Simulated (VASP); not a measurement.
A run of VASP 6.6.1:

The input INCAR:

```
SYSTEM = SiC
  PREC = Accurate
  ENCUT = 600
  EDIFF = 1E-7
  ISMEAR = -1
  SIGMA = 0.05
  LREAL = .False.
  LASPH = .True.
  NELM = 120
  ALGO = Normal
  ISIF = 3
  LWAVE = .False.
  LCHARG = .False.
  GGA = PS
  IBRION = 2
  NSW = 60
  EDIFFG = -0.01
  PSTRESS = 100.0
  GGA_COMPAT = .False.
  NELMIN = 4
```

KPOINTS

```
regular mesh
0
Gamma
  10 10 10
  0 0 0
```

Contents of POSCAR:

```
SiC
1.0
    0.0000000000      2.1790000000      2.1790000000
    2.1790000000      0.0000000000      2.1790000000
    2.1790000000      2.1790000000      0.0000000000
Si C
1 1
Direct
    0.0000000000      0.0000000000      0.0000000000
    0.7500000000      0.7500000000      0.7500000000
```

Potentials or basis: VASP PAW PBE potentials, release 64 (Si, C).

The run is started by

```bash
$ cat potpaw_PBE.64/Si/POTCAR potpaw_PBE.64/C/POTCAR > POTCAR
$ mpirun -np 1 vasp_std > vasp.out
```

Hardware: 1 thread of AMD EPYC 7R43 64-Core Processor (Zen 3), on a shared host.

Problem. How long does it take, and how much memory?

Solution. Run time: 25 s on 1 thread of AMD EPYC 7R43 64-Core Processor (Zen 3), with other jobs on the host, peak memory 0.12 GiB. Counts: scf iterations 30, k points 47, ion steps 3.
